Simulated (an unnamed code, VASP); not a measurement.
## Two plane-wave programs on ZrO2

```xyz
6
Lattice="3.4882 0.0000 0.0000 0.0000 3.4882 0.0000 0.0000 0.0000 5.1770" Properties=species:S:1:pos:R:3 pbc="T T T"
Zr    0.0000    0.0000    0.0000
Zr    1.7441    1.7441    2.5885
O     0.0000    1.7441    1.0509
O     0.0000    1.7441    3.6394
O     1.7441    0.0000    1.5376
O     1.7441    0.0000    4.1261
```

Change from the starting cell: equal xx and yy strain of -3 %, PAW files.

Alike in both runs: task electric field gradients; functional PBEsol; k mesh 6 × 6 × 4; occupations fermi-dirac, width 0.01 eV; no spin polarisation.

|  | VASP | unnamed code |
| --- | --- | --- |
| version | VASP 6.6.1 | unnamed code |
| potentials or method | VASP PAW PBE potentials, release 64 (Zr_sv, O) | PAW with the unnamed code's default frozen-core files, scalar-relativistic |
| plane-wave cutoff (eV) | 520 | 420 |
| valence electrons in the cell | 48 | 48 |

VASP gave:

| Property | Result |
| --- | --- |
| gap on the k mesh at the Fermi level (eV) | 4.21 |
| pressure (GPa) | 15.9 |
| traceless stress, the component that is largest in VASP (GPa) | -8.07 |
| rms of the force components (eV/Å) | 0.093 |
| size of Vzz on the site where it differs most (V/Å²) | 13.8 |

Q: What did the unnamed code give for the same quantities?

A: gap on the k mesh at the Fermi level (eV): 4.22; pressure (GPa): 15.2; traceless stress, the component that is largest in VASP (GPa): -7.96; rms of the force components (eV/Å): 0.078; size of Vzz on the site where it differs most (V/Å²): 12.7.

VASP's potentials were made for PBE, not for PBEsol. Atom by atom the forces differ by 0.015 eV/Å (rms over components). The functional is the same, so the differences come from potentials, cutoffs and numerics.

Run times:

- unnamed code: 1.7 s of wall time on 2 threads of an Intel Xeon 6975P-C (Granite Rapids), started by `dft run input.yaml --threads 2 --pin off --max-ram 8192MiB --backend cpu --events-out ev --progress --plain --runs-dir out`.

Each time is that of a single run on a shared host, so it is rough. A time includes anything else that the run computed. The unnamed code was a development build.
